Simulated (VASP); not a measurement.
Wanted: the native input for a VASP 6.6.1 run.

* Task: single point
* Functional: PBEsol
* Potentials or basis: VASP PAW PBE potentials, release 64 (Fe)
* Cutoff: 520 eV
* k mesh: 11 × 11 × 1
* Occupations: fermi-dirac, width 0.05 eV
* Spin: collinear spin, ferromagnetic start
* Starting moments: [3.0] μB
* Dipole correction: no
* Further INCAR settings: ALGO = Normal; EDIFF = 1e-06; NBANDS = 14

The structure of Fe lies in POSCAR:

```
Fe
1.0
    2.3111900000      0.0000000000      0.0000000000
    0.0000000000      2.3111900000      0.0000000000
    0.0000000000      0.0000000000     23.8000000000
Fe
1
Direct
    0.0000000000      0.0000000000      0.2941200000
```

The input as run:

INCAR

```
SYSTEM = Fe
PREC     = Accurate       ! precision mode
ENCUT    = 520            ! plane-wave cutoff, eV
EDIFF    = 1E-6           ! SCF threshold, eV
ISMEAR   = -1             ! smearing method
SIGMA    = 0.05           ! smearing width, eV
LREAL    = .FALSE.        ! projectors in reciprocal space
LASPH    = .TRUE.         ! aspherical terms in the spheres
NELM     = 150            ! most SCF steps
ALGO     = Normal         ! electronic algorithm
ISIF     = 2              ! what is computed and relaxed
LWAVE    = .FALSE.        ! write WAVECAR
LCHARG   = .FALSE.        ! write CHGCAR
ISPIN    = 2              ! spin polarisation
MAGMOM   = 3              ! initial moments
LORBIT   = 11             ! projections on sites
LMAXMIX  = 4              ! l up to which the mixer works
GGA      = PS             ! functional
NBANDS   = 14             ! bands
```

KPOINTS

```
regular mesh
0
G
  11 11 1
  0 0 0
```

Potentials or basis: VASP PAW PBE potentials, release 64 (Fe).

Run with:

```bash
$ cat potpaw_PBE.64/Fe/POTCAR > POTCAR
$ mpirun -np 1 vasp_std > vasp.out
```

It gave:

```json
{
  "Net moment": "2.74 μB per cell",
  "Site moments": "Fe +2.67 μB",
  "Valence electrons inside the program's atomic spheres": "Fe 7.06"
}
```

Run time: 67 s on 1 thread of Intel(R) Xeon(R) 6975P-C (Granite Rapids) (shared host), peak memory 0.28 GiB.
